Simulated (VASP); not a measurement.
A run of VASP 6.6.1:

The input INCAR:

```
SYSTEM = Ta
  PREC = Accurate
  ENCUT = 500
  EDIFF = 1E-6
  ISMEAR = -1
  SIGMA = 0.1
  LREAL = .FALSE.
  LASPH = .TRUE.
  NELM = 120
  ALGO = Normal
  ISIF = 2
  LWAVE = .FALSE.
  LCHARG = .FALSE.
  GGA = PS
  NBANDS = 12
  GGA_COMPAT = .FALSE.
```

KPOINTS

```
regular mesh
0
G
  15 15 15
  0 0 0
```

Contents of POSCAR:

```
Ta
1.0
    2.5502573207      0.0000000000      0.0000000000
    0.0000000000      2.5502573207      0.0000000000
    0.0000000000      0.0000000000      2.5502573207
Ta
1
Direct
    0.0000000000      0.0000000000      0.0000000000
```

Potentials or basis: VASP PAW PBE potentials, release 64 (Ta_pv).

Run with:

```sh
$ cat potpaw_PBE.64/Ta_pv/POTCAR > POTCAR
$ mpirun -np 1 vasp_std > vasp.out
```

Hardware: 1 thread of Intel Xeon 8481C, on a shared host.

Task: Estimate the wall time of this run.

Result: Wall time 18 s on 1 thread of Intel Xeon 8481C, on a shared host, peak memory 0.14 GiB. Counts: scf iterations 10, k points 120.
